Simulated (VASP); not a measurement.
# TiO2 in VASP: a series of runs

TiO2 is run at these levels: PBE+D3(BJ); tasks: single point.

Program: VASP 6.6.1. These are calculated values, not measurements. Logs are shortened: lines on timing, memory, paths and dates and some standing lists are left out, and cuts for length are marked.

## 1. The cell of the first run

The cell holds a slab with vacuum, 3 atoms: a = 2.927 Å, b = 2.927 Å, c = 32.000 Å, α = 90.00°, β = 90.00°, γ = 120.00°.

## 2. Single point, PBE+D3(BJ)

The input, INCAR:

```
PREC = Accurate ; ENCUT = 520
EDIFF = 1E-6 ; ISMEAR = 0
SIGMA = 0.02 ; LREAL = False
LASPH = True ; NELM = 120
ALGO = Normal ; ISIF = 2
LWAVE = False ; LCHARG = True
LDIPOL = True ; IDIPOL = 3
DIPOL = 0.5 0.5 0.500 ; GGA = PE
IVDW = 12 ; LELF = True
LVHAR = True ; LVACPOTAV = True
NBANDS = 19 ; GGA_COMPAT = False
NELMDL = -8
```

The input, KPOINTS:

```
regular mesh
0
Gamma
  9 9 1
```

The input, POSCAR:

```
TiO2
1.0
    2.9270000000      0.0000000000      0.0000000000
   -1.4635000000      2.5348563569      0.0000000000
    0.0000000000      0.0000000000     32.0000000000
Ti O
1 2
Direct
    0.0000000000      0.0000000000      0.5000000000
    0.3333333333      0.6666666667      0.5315937500
    0.6666666667      0.3333333333      0.4684062500
```

Potentials or basis: VASP PAW PBE potentials, release 64 (Ti_sv, O).

Run with:

```console
> cat potpaw_PBE.64/Ti_sv/POTCAR potpaw_PBE.64/O/POTCAR > POTCAR
> mpirun -np 1 vasp_std > vasp.out
```

OUTCAR:

```text
PREC = Accurate
   ENCUT = 520
   EDIFF = 1E-6
   ISMEAR = 0
   LREAL = False
   LASPH = True
   NELM = 120
   ISIF = 2
   GGA = PE
   IVDW = 12
   NELMDL = -8
 IVDW          = 12

 ion  position               nearest neighbor table
   1  0.000  0.000  0.500-   2 1.97   3 1.97   3 1.97   2 1.97   3 1.97   2 1.97
   2  0.333  0.667  0.532-   1 1.97   1 1.97   1 1.97
   3  0.667  0.333  0.468-   1 1.97   1 1.97   1 1.97

  LATTYP: Found a hexagonal cell.
 ALAT       =     2.9270000000
 C/A-ratio  =    10.9326955928

  Lattice vectors:

 A1 = (   2.9270000000,   0.0000000000,   0.0000000000)
 A2 = (  -1.4635000000,   2.5348563569,   0.0000000000)
 A3 = (   0.0000000000,   0.0000000000,  32.0000000000)

Analysis of symmetry for initial positions (statically):
=====================================================================
 Subroutine PRICEL returns:
 Original cell was already a primitive cell.

 Routine SETGRP: Setting up the symmetry group for a
 hexagonal supercell.

 Subroutine GETGRP returns: Found 12 space group operations
 (whereof 12 operations were pure point group operations)
 out of a pool of 24 trial point group operations.

The static configuration has the point symmetry D_3d.

Analysis of symmetry for dynamics (positions and initial velocities):
=====================================================================
 Subroutine PRICEL returns:
 Original cell was already a primitive cell.

 Routine SETGRP: Setting up the symmetry group for a
 hexagonal supercell.

 Subroutine GETGRP returns: Found 12 space group operations
 (whereof 12 operations were pure point group operations)
 out of a pool of 24 trial point group operations.

The dynamic configuration has the point symmetry D_3d.

 Subroutine INISYM returns: Found 12 space group operations
 (whereof 12 operations are pure point group operations),
 and found     1 'primitive' translations

----------------------------------------------------------------------------------------

                                     Primitive cell

  volume of cell :     237.4248

  direct lattice vectors                    reciprocal lattice vectors
     2.927000000  0.000000000  0.000000000     0.341646737  0.197249836  0.000000000
    -1.463500000  2.534856357  0.000000000     0.000000000  0.394499671  0.000000000
     0.000000000  0.000000000 32.000000000     0.000000000  0.000000000  0.031250000

  length of vectors
     2.927000000  2.927000000 32.000000000     0.394499671  0.394499671  0.031250000

  position of ions in fractional coordinates (direct lattice)
     0.000000000  0.000000000  0.500000000
     0.333333333  0.666666667  0.531593750
     0.666666667  0.333333333  0.468406250

  ion indices of the primitive-cell ions
   primitive index   ion index
                 1           1
                 2           2
                 3           3

----------------------------------------------------------------------------------------

 KPOINTS: regular mesh

Automatic generation of k-mesh.
 Grid dimensions read from file:
 generate k-points for:    9    9    1

 Generating k-lattice:

  Cartesian coordinates                     Fractional coordinates (reciprocal lattice)
     0.037960749  0.021916648  0.000000000     0.111111111  0.000000000  0.000000000
     0.000000000  0.043833297  0.000000000     0.000000000  0.111111111  0.000000000
     0.000000000  0.000000000  0.031250000     0.000000000  0.000000000  1.000000000

  Length of vectors
     0.043833297  0.043833297  0.031250000

  Shift w.r.t. Gamma in fractional coordinates (k-lattice)
     0.000000000  0.000000000  0.000000000

 Subroutine IBZKPT returns following result:
 ===========================================

 Found     12 irreducible k-points:

 Following reciprocal coordinates:
            Coordinates               Weight
  0.000000  0.000000  0.000000      1.000000
  0.111111  0.000000  0.000000      6.000000
  0.222222  0.000000  0.000000      6.000000
  0.333333 -0.000000  0.000000      6.000000
  0.444444  0.000000  0.000000      6.000000
  0.111111  0.111111  0.000000      6.000000
  0.222222  0.111111  0.000000     12.000000
  0.333333  0.111111  0.000000     12.000000
  0.444444  0.111111  0.000000      6.000000
  0.222222  0.222222  0.000000      6.000000
  0.333333  0.222222  0.000000     12.000000
  0.333333  0.333333  0.000000      2.000000
   k-points           NKPTS =     12   k-points in BZ     NKDIM =     12   number of bands    NBANDS=     19
   number of dos      NEDOS =    301   number of ions     NIONS =      3
   total plane-waves  NPLWV = 138240
   dimension x,y,z NGX =    24 NGY =   24 NGZ =  240
   dimension x,y,z NGXF=    48 NGYF=   48 NGZF=  480
   ions per type =               1   2
   NGX,Y,Z   is equivalent  to a cutoff of  13.63, 13.63, 12.47 a.u.
   NGXF,Y,Z  is equivalent  to a cutoff of  27.26, 27.26, 24.94 a.u.
 SYSTEM =  unknown system
   PREC   = accura    normal or accurate (medium, high low for compatibility)
   ISTART =      0    job   : 0-new  1-cont  2-samecut
   ICHARG =      2    charge: 1-file 2-atom 10-const
   ISPIN  =      1    spin polarized calculation?
   LNONCOLLINEAR =      F non collinear calculations
   LSORBIT =      F    spin-orbit coupling
   LASPH  =      T    aspherical Exc in radial PAW
   ENCUT  =  520.0 eV  38.22 Ry    6.18 a.u.   5.44  5.44 59.50*2*pi/ulx,y,z
   NELM   =    120;   NELMIN=  2; NELMDL= -8     # of ELM steps
   EDIFF  = 0.1E-05   stopping-criterion for ELM
   LREAL  =      F    real-space projection
   EDIFFG = 0.1E-04   stopping-criterion for IOM
   NSW    =      0    number of steps for IOM
   IBRION =     -1    ionic relax: 0-MD 1-quasi-New 2-CG
   NFREE  =      0    steps in history (QN), initial steepest desc. (CG)
   ISIF   =      2    stress and relaxation
   ISYM   =      2    0-nonsym 1-usesym 2-fastsym
   POTIM  = 0.5000    time-step for ionic-motion
   TEBEG  =    0.0;   TEEND  =   0.0 temperature during run
   PSTRESS=    0.0 pullay stress
   NELECT =      24.0000    total number of electrons
   NUPDOWN=      -1.0000    fix difference up-down
   EMIN   =  10.00;   EMAX   =-10.00  energy-range for DOS
   EFERMI =   0.00;   METHOD = LEGACY
   ISMEAR =     0;   SIGMA  =   0.02  broadening in eV -4-tet -1-fermi 0-gaus
[... 21 lines left out ...]
   NGX = 11   NGY = 11   NGZ =119

 number of electron      23.9999990 magnetization

 dipolmoment           0.000000      0.000000     -0.000000 electrons x Angstroem

 Free energy of the ion-electron system (eV)
  ---------------------------------------------------
  ext. energy  EPLUGINS =         0.00000000
  ---------------------------------------------------
  free energy    TOTEN  =       -26.44022798 eV

  energy without entropy =      -26.44022798  energy(sigma->0) =      -26.44022798

 E-fermi :  -6.8117     XC(G=0):  -1.8391

 val. band max:       -6.9323024777   @ k =   0.2222   0.0000   0.0000
 cond. band min:      -4.0536413707   @ k =   0.0000   0.0000   0.0000
 fundamental gap:      2.8786611070
 Fermi energy:        -6.8117371834

 k-point     1 :       0.0000    0.0000    0.0000
  band No.  band energies     occupation
      1     -63.0943      2.00000
      2     -39.3608      2.00000
      3     -39.0489      2.00000
      4     -39.0489      2.00000
      5     -24.2686      2.00000
      6     -22.5866      2.00000
[... 11 lines left out ...]
     18       0.8194      0.00000
     19       1.2921      0.00000

 k-point     2 :       0.1111    0.0000    0.0000
  band No.  band energies     occupation
      1     -63.0839      2.00000
      2     -39.3424      2.00000
      3     -39.1320      2.00000
      4     -39.0646      2.00000
      5     -24.1031      2.00000
      6     -22.6632      2.00000
[... 11 lines left out ...]
     18       1.1867      0.00000
     19       1.6166      0.00000

 k-point     3 :       0.2222    0.0000    0.0000
  band No.  band energies     occupation
      1     -63.0575      2.00000
      2     -39.3427      2.00000
      3     -39.2899      2.00000
      4     -39.1039      2.00000
      5     -23.6972      2.00000
      6     -22.8363      2.00000
[... 11 lines left out ...]
     18       2.1409      0.00000
     19       2.4527      0.00000

 k-point     4 :       0.3333   -0.0000    0.0000
  band No.  band energies     occupation
      1     -63.0272      2.00000
      2     -39.5652      2.00000
      3     -39.2383      2.00000
      4     -39.1482      2.00000
      5     -23.3888      2.00000
      6     -22.8599      2.00000
[... 11 lines left out ...]
     18       3.4987      0.00000
     19       3.7509      0.00000

 k-point     5 :       0.4444    0.0000    0.0000
  band No.  band energies     occupation
      1     -63.0074      2.00000
      2     -39.7081      2.00000
      3     -39.2023      2.00000
      4     -39.1769      2.00000
      5     -23.4182      2.00000
      6     -22.6281      2.00000
[... 11 lines left out ...]
     18       5.0399      0.00000
     19       5.4819      0.00000

 k-point     6 :       0.1111    0.1111    0.0000
  band No.  band energies     occupation
      1     -63.0655      2.00000
      2     -39.3101      2.00000
      3     -39.2685      2.00000
      4     -39.0992      2.00000
      5     -23.8127      2.00000
      6     -22.7926      2.00000
[... 11 lines left out ...]
     18       1.8634      0.00000
     19       2.1804      0.00000

 k-point     7 :       0.2222    0.1111    0.0000
  band No.  band energies     occupation
      1     -63.0371      2.00000
      2     -39.4664      2.00000
      3     -39.2602      2.00000
      4     -39.1574      2.00000
      5     -23.4001      2.00000
      6     -22.9449      2.00000
[... 11 lines left out ...]
     18       3.0337      0.00000
     19       3.2277      0.00000

 k-point     8 :       0.3333    0.1111    0.0000
  band No.  band energies     occupation
      1     -63.0120      2.00000
      2     -39.6343      2.00000
      3     -39.2236      2.00000
      4     -39.2014      2.00000
      5     -23.3047      2.00000
      6     -22.7931      2.00000
[... 11 lines left out ...]
     18       4.5492      0.00000
     19       4.7492      0.00000

 k-point     9 :       0.4444    0.1111    0.0000
  band No.  band energies     occupation
      1     -63.0021      2.00000
      2     -39.6993      2.00000
      3     -39.2343      2.00000
      4     -39.1934      2.00000
      5     -23.3504      2.00000
      6     -22.6437      2.00000
[... 11 lines left out ...]
     18       5.8986      0.00000
     19       6.3959      0.00000

 k-point    10 :       0.2222    0.2222    0.0000
  band No.  band energies     occupation
      1     -63.0139      2.00000
      2     -39.5691      2.00000
      3     -39.2725      2.00000
      4     -39.2084      2.00000
      5     -23.0674      2.00000
      6     -23.0518      2.00000
[... 11 lines left out ...]
     18       4.4321      0.00000
     19       4.4523      0.00000

 k-point    11 :       0.3333    0.2222    0.0000
  band No.  band energies     occupation
      1     -62.9987      2.00000
      2     -39.6160      2.00000
      3     -39.3532      2.00000
      4     -39.1882      2.00000
      5     -23.1428      2.00000
      6     -22.8218      2.00000
[... 11 lines left out ...]
     18       6.0654      0.00000
     19       6.2188      0.00000

 k-point    12 :       0.3333    0.3333    0.0000
  band No.  band energies     occupation
      1     -62.9934      2.00000
      2     -39.5085      2.00000
      3     -39.5085      2.00000
      4     -39.1800      2.00000
      5     -22.9561      2.00000
      6     -22.9561      2.00000
[... 11 lines left out ...]
     18       7.4222      0.00000
     19       7.7682      0.00000

------------------------ aborting loop because EDIFF is reached ----------------------------------------

 vacuum level on the upper side and lower side of the slab       (xc-potential included)        -0.134        -0.134

 Edisp (eV)   -0.41835

 E8    (eV) :    -0.1746

  FORCE on cell =-STRESS in cart. coord.  units (eV):
  Direction    XX          YY          ZZ          XY          YZ          ZX
  --------------------------------------------------------------------------------------
  -------------------------------------------------------------------------------------
  Total       1.35774     1.35774    -0.80338    -0.00000     0.00000     0.00000
  in kB       9.16220     9.16220    -5.42134    -0.00000     0.00000     0.00000
  external pressure =        4.30 kB  Pullay stress =        0.00 kB

 VOLUME and BASIS-vectors are now :
 -----------------------------------------------------------------------------
  energy-cutoff  :      520.00
  volume of cell :      237.42
      direct lattice vectors                 reciprocal lattice vectors
     2.927000000  0.000000000  0.000000000     0.341646737  0.197249836  0.000000000
    -1.463500000  2.534856357  0.000000000     0.000000000  0.394499671  0.000000000
     0.000000000  0.000000000 32.000000000     0.000000000  0.000000000  0.031250000

 POSITION                                       TOTAL-FORCE (eV/Angst)
 -----------------------------------------------------------------------------------
      0.00000      0.00000     16.00000         0.000000      0.000000      0.000000
     -0.00000      1.68990     17.01100         0.000000     -0.000000     -0.371511
      1.46350      0.84495     14.98900        -0.000000      0.000000      0.371511
 -----------------------------------------------------------------------------------
    total drift:                                0.000000      0.000000      0.000000

  FREE ENERGIE OF THE ION-ELECTRON SYSTEM (eV)
  ---------------------------------------------------
  free  energy   TOTEN  =       -26.8585783452 eV

  energy  without entropy=      -26.8585783452  energy(sigma->0) =      -26.85857835

 vacuum level on the upper side and lower side of the slab         1.648         1.648
```

It took 68 s on 1 thread of Intel Xeon 6975P-C (Granite Rapids), shared host; peak memory 0.38 GiB.

Results:

- Free energy: -26.8586 eV
- Largest force: 0.372 eV/Å
- Band gap on the k mesh: 2.88 eV (least direct gap 2.91 eV)
- Dispersion energy per atom: -0.139 eV
- Ionisation potential of the upper face: 8.58 eV

Forces on the atoms (eV/Å):
```
Ti   0.000  0.000  0.000
O    0.000  0.000 -0.372
O    0.000  0.000  0.372
```

Levels at points of the mesh, in eV from the valence-band top:
```csv
k point,band 8,band 9,band 10,band 11,band 12,band 13,band 14,band 15,band 16,band 17
"(0.00, 0.00, 0.00)",-3.35,-3.35,-0.61,-0.03,-0.03,2.88,2.88,4.49,6.94,6.94
```

## 3. Single point, PBE+D3(BJ)

This run uses another cell than the first one.

The input, INCAR:

```
PREC     = Accurate       # precision mode
ENCUT    = 520            # plane-wave cutoff, eV
EDIFF    = 1E-6           # SCF threshold, eV
ISMEAR   = 0              # smearing method
SIGMA    = 0.02           # smearing width, eV
LREAL    = False          # projectors in reciprocal space
LASPH    = True           # aspherical terms in the spheres
NELM     = 120            # most SCF steps
ALGO     = Normal         # electronic algorithm
ISIF     = 2              # what is computed and relaxed
LWAVE    = False          # write WAVECAR
LCHARG   = False          # write CHGCAR
LDIPOL   = True         
IDIPOL   = 3            
DIPOL    = 0.5 0.5 0.500
GGA      = PE             # functional
IVDW     = 12             # dispersion correction
NBANDS   = 19             # bands
GGA_COMPAT= False        
NELMDL   = -8
```

The input, KPOINTS:

```
Automatic mesh
0
Gamma
  9 9 1
```

The input, POSCAR:

```
TiO2
1.0
    2.9770000000      0.0000000000      0.0000000000
   -1.4885000000      2.5781576271      0.0000000000
    0.0000000000      0.0000000000     32.0000000000
Ti O
1 2
Direct
    0.0000000000      0.0000000000      0.5000000000
    0.3333333333      0.6666666667      0.5283125000
    0.6666666667      0.3333333333      0.4716875000
```

Potentials or basis: VASP PAW PBE potentials, release 64 (Ti_sv, O).

Run with:

```console
> cat potpaw_PBE.64/Ti_sv/POTCAR potpaw_PBE.64/O/POTCAR > POTCAR
> mpirun -np 1 vasp_std > vasp.out
```

Run time: 67 s. Hardware: 1 thread of Intel Xeon 6975P-C (Granite Rapids), shared host; peak memory 0.38 GiB.

Results (log left out):

| Quantity | Value |
| --- | --- |
| Free energy | -26.8099 eV |
| Largest force | 1.373 eV/Å |
| Band gap on the k mesh | 2.79 eV (least direct gap 2.99 eV) |
| Dispersion energy per atom | -0.136 eV |

Forces in eV/Å, atoms in the order of the input:
```
Ti   0.000  0.000  0.000
O    0.000  0.000  1.373
O    0.000  0.000 -1.373
```

Levels at points of the mesh, in eV from the valence-band top:
```tsv
k point	band 9	band 10	band 11	band 12	band 13	band 14	band 15	band 16
(0.00, 0.00, 0.00)	-3.74	-0.75	-0.20	-0.20	2.79	2.79	4.72	7.31
```

## 4. Single point, PBE+D3(BJ)

This run uses another cell than the first one.

The input, INCAR:

```
PREC = Accurate
ENCUT = 520
EDIFF = 1E-6
ISMEAR = 0
SIGMA = 0.02
LREAL = False
LASPH = True
NELM = 120
ALGO = Normal
ISIF = 2
LWAVE = False
LCHARG = True
LDIPOL = True
IDIPOL = 3
DIPOL = 0.5 0.5 0.500
GGA = PE
IVDW = 12
LELF = True
LVHAR = True
LVACPOTAV = True
NBANDS = 19
GGA_COMPAT = False
NELMDL = -8
```

KPOINTS is that of step 3.

The input, POSCAR:

```
TiO2
1.0
    2.9770000000      0.0000000000      0.0000000000
   -1.4885000000      2.5781576271      0.0000000000
    0.0000000000      0.0000000000     32.0000000000
Ti O
1 2
Direct
    0.0000000000      0.0000000000      0.5000000000
    0.3333333333      0.6666666667      0.5296250000
    0.6666666667      0.3333333333      0.4703750000
```

Run with:

```console
> cat potpaw_PBE.64/Ti_sv/POTCAR potpaw_PBE.64/O/POTCAR > POTCAR
> mpirun -np 1 vasp_std > vasp.out
```

Run time: 65 s. Hardware: 1 thread of Intel Xeon 6975P-C (Granite Rapids), shared host; peak memory 0.38 GiB.

The run converged. Its results:

```yaml
Free_energy: -26.8876 eV
Largest_force: 0.486 eV/Å
Band_gap_on_the_k_mesh: 2.77 eV (least direct gap 2.93 eV)
Dispersion_energy_per_atom: -0.135 eV
Ionisation_potential_of_the_upper_face: 8.28 eV
```

Forces on the atoms (eV/Å):
```
Ti   0.000  0.000  0.000
O    0.000  0.000  0.486
O    0.000  0.000 -0.486
```

Levels at points of the mesh, in eV from the valence-band top:
```
           k point  band 9  band 10  band 11  band 12  band 13  band 14  band 15  band 16
(0.00, 0.00, 0.00)   -3.66    -0.65    -0.16    -0.16     2.77     2.77     4.56     7.11
```

## 5. Single point, PBE+D3(BJ)

This run uses another cell than the first one.

The input, INCAR:

```
ALGO = Normal ; DIPOL = 0.5 0.5 0.500
EDIFF = 1E-6 ; ENCUT = 520
GGA = PE ; GGA_COMPAT = False
IDIPOL = 3 ; ISIF = 2
ISMEAR = 0 ; IVDW = 12
LASPH = True ; LCHARG = False
LDIPOL = True ; LREAL = False
LWAVE = False ; NBANDS = 19
NELM = 120 ; NELMDL = -8
PREC = Accurate ; SIGMA = 0.02
```

The input, KPOINTS:

```
k-points
0
Gamma
  9 9 1
```

The input, POSCAR:

```
TiO2
1.0
    2.9770000000      0.0000000000      0.0000000000
   -1.4885000000      2.5781576271      0.0000000000
    0.0000000000      0.0000000000     32.0000000000
Ti O
1 2
Direct
    0.0000000000      0.0000000000      0.5000000000
    0.3333333333      0.6666666667      0.5309375000
    0.6666666667      0.3333333333      0.4690625000
```

Run with:

```console
> cat potpaw_PBE.64/Ti_sv/POTCAR potpaw_PBE.64/O/POTCAR > POTCAR
> mpirun -np 1 vasp_std > vasp.out
```

Wall time 77 s (1 thread of Intel Xeon 6975P-C (Granite Rapids), shared host); peak memory 0.39 GiB.

It converged, with:

```
Free energy                : -26.8929 eV
Largest force              : 0.352 eV/Å
Band gap on the k mesh     : 2.75 eV (least direct gap 2.85 eV)
Dispersion energy per atom : -0.135 eV
```

Forces in eV/Å, atoms in the order of the input:
```
Ti   0.000  0.000  0.000
O    0.000  0.000 -0.352
O    0.000  0.000  0.352
```

Levels at points of the mesh, in eV from the valence-band top:
```
           k point  band 10  band 11  band 12  band 13  band 14  band 15
(0.00, 0.00, 0.00)    -0.58    -0.10    -0.10     2.75     2.75     4.39
```

## 6. The runs side by side

| cell | gap on the mesh (eV) | largest force (eV/Å) |
| --- | --- | --- |
| a = 2.927, b = 2.927, c = 32.000 Å, angles 90.0, 90.0, 120.0°, 3 atoms, atomic positions A | 2.88 | 0.37 |
| a = 2.977, b = 2.977, c = 32.000 Å, angles 90.0, 90.0, 120.0°, 3 atoms, atomic positions B | 2.79 | 1.37 |
| a = 2.977, b = 2.977, c = 32.000 Å, angles 90.0, 90.0, 120.0°, 3 atoms, atomic positions C | 2.77 | 0.49 |
| a = 2.977, b = 2.977, c = 32.000 Å, angles 90.0, 90.0, 120.0°, 3 atoms, atomic positions D | 2.75 | 0.35 |

Alike in all rows: task single point; level PBE+D3(BJ); potentials or basis VASP PAW PBE potentials, release 64 (Ti_sv, O); no spin polarisation; k mesh 9 × 9 × 1; cutoff (eV) 520; smearing gaussian 0.02 eV.

Absolute energies hang on the potentials; compare differences alone.
